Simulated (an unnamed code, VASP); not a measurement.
# SnO2 in VASP and in the unnamed code

```
Sn O
1.0
     4.73800    0.00000    0.00000
     0.00000    4.73800    0.00000
     0.00000    0.00000    3.18650
Sn O
2 4
Cartesian
  0.0000 0.0000 0.0000
  2.3690 2.3690 1.5933
  1.4480 1.4480 0.0000
  0.9210 3.8170 1.5933
  3.2900 3.2900 0.0000
  3.8170 0.9210 1.5933
```

Alike in both runs: functional r2SCAN; k mesh 7 × 7 × 10; occupations fermi-dirac, width 0.01 eV; no spin polarisation.

The unnamed code relaxed the structure, and its values are those at the end. VASP's run is a single point on that final structure, the one shown.

```csv
,VASP,unnamed code
version,VASP 6.6.1,unnamed code
potentials or method,"VASP PAW PBE potentials, release 64 (Sn_d, O)","plane-wave PAW, scalar-relativistic"
plane-wave cutoff (eV),660,500
valence electrons in the cell,52,52
```

|  | VASP | unnamed code | unnamed code less VASP |
| --- | --- | --- | --- |
| gap on the k mesh at the Fermi level (eV) | 1.96 | 1.93 | -0.031 |
| pressure (GPa) | 3.9 | 3.0 | -0.94 |
| rms of the force components (eV/Å) | 0.013 | 0.000 | -0.0131 |

VASP's potentials were made for PBE, not for r2SCAN. The unnamed code's warnings: stress scf threshold loose.

Time and hardware:

|  | VASP | unnamed code |
| --- | --- | --- |
| wall time | not given | 111 s |
| run on | 1 core | 1 thread |
| processor | virtual AMD Turin | Arm Neoverse N1 |
| launch command | `mpirun -np 1 vasp_std > vasp.out` | `dft run input.yaml --threads 1 --pin off --max-ram 3072MiB --backend cpu --events-out ev --progress --plain --runs-dir out` |

Each time is that of a single run on a host shared with other jobs, which can slow it. The unnamed code's time covers its whole relaxation, of 3 steps. The unnamed code was a development build.
